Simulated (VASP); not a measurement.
# Ge5F (F-43m) in VASP: a series of runs, part 2 of 2

VASP 6.6.1. The steps go on from the part before.

## Step 5: Relaxation of cell and atoms, PBE

INCAR

```
SYSTEM = Ge5F
PREC = Accurate
ENCUT = 600
EDIFF = 1E-7
ISMEAR = 0
SIGMA = 0.1
LREAL = .False.
LASPH = .True.
NELM = 60
ALGO = Normal
ISIF = 3
LWAVE = .False.
LCHARG = .False.
GGA = PE
IBRION = 2
NSW = 90
EDIFFG = -0.04
```

KPOINTS

```
Automatic mesh
0
Gamma
  4 4 4
  0 0 0
```

POSCAR

```
Ge5F
1.0
    0.0000000000      3.7581508300      3.7581508300
    3.7581508300      0.0000000000      3.7581508300
    3.7581508300      3.7581508300      0.0000000000
Ge F
5 1
Direct
    0.7500000000      0.7500000000      0.7500000000
    0.3758891600      0.3758891600      0.8723325100
    0.3758891600      0.8723325100      0.3758891600
    0.3758891600      0.3758891600      0.3758891600
    0.8723325100      0.3758891600      0.3758891600
    0.0000000000      0.0000000000      0.0000000000
```

Started as:

```
cat potpaw_PBE.64/Ge_d/POTCAR potpaw_PBE.64/F/POTCAR > POTCAR
mpirun -np 1 vasp_std > vasp.out
```

It took 1.9 min on 1 thread of Intel Xeon 6975P-C (Granite Rapids), shared host; peak memory 0.27 GiB.

It converged, with:

| Item | Value |
| --- | --- |
| Free energy | -24.1236 eV |
| Relaxed volume | 18.98 Å³/atom |
| Relaxed cell | a = 5.440 Å, b = 5.440 Å, c = 5.440 Å, α = 60.00°, β = 60.00°, γ = 60.00° |
| Space group after relaxing (to 0.1 Å) | F-43m (No. 216) |
| Energy gained by relaxing | 21.7 meV/atom |
| Ionic steps | 4 |
| Pressure after relaxing | 0.0 GPa |
| Largest force after relaxing | 0.005 eV/Å |
| Band gap on the k mesh | zero (an odd number of electrons rules out a gap without spin polarisation) |

Forces on the atoms (eV/Å):
```
Ge   0.000  0.000  0.000
Ge  -0.003 -0.003  0.003
Ge  -0.003  0.003 -0.003
Ge   0.003  0.003  0.003
Ge   0.003 -0.003 -0.003
F    0.000  0.000  0.000
```

Step by step:
```
step  energy change (eV)  largest force (eV/Å)  pressure (GPa)  volume (Å³)
   1              0.0000                0.4883            5.07       106.16
   2             -0.1264                0.1247           -0.59       114.99
   3             -0.1296                0.0542            0.09       113.67
   4             -0.1300                0.0055            0.02       113.86
```

Final structure:
```
Ge F
1.0
     0.00000    3.84691    3.84691
     3.84691    0.00000    3.84691
     3.84691    3.84691    0.00000
Ge F
5 1
Cartesian
  5.7704 5.7704 5.7704
  4.8123 4.8123 2.8815
  4.8123 2.8815 4.8123
  2.8815 2.8815 2.8815
  2.8815 4.8123 4.8123
  0.0000 0.0000 0.0000
```

Levels at points of the mesh, in eV from the Fermi level:
```
           k point  band 34  band 35  band 36  band 37  band 38  band 39  band 40  band 41  band 42  band 43
(0.00, 0.00, 0.00)    -3.96    -3.96    -2.46    -2.46    -2.46    -1.12    -1.12     1.70     1.70     1.70
(0.50, 0.00, 0.00)    -3.67    -2.35    -1.85    -1.85     0.35     0.35     0.51     1.67     1.67     2.22
(0.50, 0.50, 0.00)    -2.38    -2.38    -1.33    -0.04    -0.04     1.16     1.26     1.26     1.33     1.65
```

Caveat: the k points lie up to 0.35 Å⁻¹ apart in the final cell, too coarse for converged energies and pressures of a metal; an odd number of electrons without spin polarisation forces a metal; a magnetic or distorted state may lie lower.

## Step 6: Relaxation of cell and atoms, PBE

This run uses another cell than the first one, of 18.95 Å³/atom.

INCAR

```
PREC = Accurate
ENCUT = 600
EDIFF = 1E-6
ISMEAR = 0
SIGMA = 0.1
LREAL = False
LASPH = True
NELM = 60
ALGO = Normal
ISIF = 3
LWAVE = False
LCHARG = False
GGA = PE
IBRION = 2
NSW = 100
EDIFFG = -0.01
```

KPOINTS

```
regular mesh
0
Gamma
  8 8 8
```

POSCAR

```
Ge5F
1.0
    0.0000000000      3.8452383578      3.8452383578
    3.8452383578      0.0000000000      3.8452383578
    3.8452383578      3.8452383578      0.0000000000
Ge F
5 1
Direct
    0.2500000000      0.2500000000      0.2500000000
    0.6254507522      0.6254507522      0.6254507522
    0.1236477433      0.6254507522      0.6254507522
    0.6254507522      0.1236477433      0.6254507522
    0.6254507522      0.6254507522      0.1236477433
    0.0000000000      0.0000000000      0.0000000000
```

Potentials or basis: VASP PAW PBE potentials, release 64 (Ge_d, F).

Started as:

```
cat potpaw_PBE.64/Ge_d/POTCAR potpaw_PBE.64/F/POTCAR > POTCAR
mpirun -np 1 vasp_std > vasp.out
```

Wall time 2.9 min (1 thread of Intel Xeon 6975P-C (Granite Rapids), shared host); peak memory 0.41 GiB.

It converged, with:

- Free energy: -23.9381 eV
- Relaxed volume: 18.98 Å³/atom
- Relaxed cell: a = 5.441 Å, b = 5.441 Å, c = 5.441 Å, α = 60.00°, β = 60.00°, γ = 60.00°
- Space group after relaxing (to 0.1 Å): F-43m (No. 216)
- Energy gained by relaxing: 0.0 meV/atom
- Ionic steps: 2
- Pressure after relaxing: 0.0 GPa
- Band gap on the k mesh: zero (an odd number of electrons rules out a gap without spin polarisation)

Final structure:
```yaml
crystal:
  lattice:
    - [0.00000, 3.84703, 3.84703]
    - [3.84703, 0.00000, 3.84703]
    - [3.84703, 3.84703, 0.00000]
  atoms:
    - { symbol: Ge, position: [0.25000, 0.25000, 0.25000] }
    - { symbol: Ge, position: [0.62552, 0.62552, 0.62552] }
    - { symbol: Ge, position: [0.12344, 0.62552, 0.62552] }
    - { symbol: Ge, position: [0.62552, 0.12344, 0.62552] }
    - { symbol: Ge, position: [0.62552, 0.62552, 0.12344] }
    - { symbol: F, position: [0.00000, 0.00000, 0.00000] }
```

Levels at points of the mesh, in eV from the Fermi level:
```csv
k point,band 35,band 36,band 37,band 38,band 39,band 40,band 41,band 42
"(0.00, 0.00, 0.00)",-3.89,-2.50,-2.50,-2.50,-1.03,-1.03,1.78,1.78
"(0.50, 0.00, 0.00)",-2.44,-1.87,-1.87,0.45,0.45,0.61,1.75,1.75
"(0.50, 0.50, 0.00)",-2.46,-1.24,0.06,0.06,1.25,1.35,1.35,1.44
```

Caveat: an odd number of electrons without spin polarisation forces a metal; a magnetic or distorted state may lie lower.

## Step 7: The runs side by side

```csv
task,cell,k mesh,cutoff (eV),gap on the mesh (eV),pressure (GPa),relaxed volume (Å³/atom),largest force (eV/Å)
single point,"a = 5.315 Å, angles 60.0°, 6 atoms, atomic positions A",4 × 4 × 4,520,none,5.0,-,0.49
single point,"a = 5.438 Å, angles 60.0°, 6 atoms, atomic positions B",4 × 4 × 4,520,none,0.0,-,-
single point,"a = 5.442 Å, angles 60.0°, 6 atoms, atomic positions C",8 × 8 × 8,520,none,-0.1,-,-
relaxation of cell and atoms,"relaxed from a = 5.315 Å, angles 60.0°, 6 atoms, atomic positions A",4 × 4 × 4,600,none,0.0,18.98,0.01
relaxation of cell and atoms,"relaxed from a = 5.438 Å, angles 60.0°, 6 atoms, atomic positions B",8 × 8 × 8,600,none,0.0,18.98,-
```

Alike in all rows: level PBE; potentials or basis VASP PAW PBE potentials, release 64 (Ge_d, F); no spin polarisation; smearing gaussian 0.1 eV.

Caveats: some runs use coarse meshes; an odd number of electrons without spin polarisation forces a metal; a magnetic or distorted state may lie lower.

Total energies depend on the potentials used, so only differences within one code and one set of settings carry meaning.
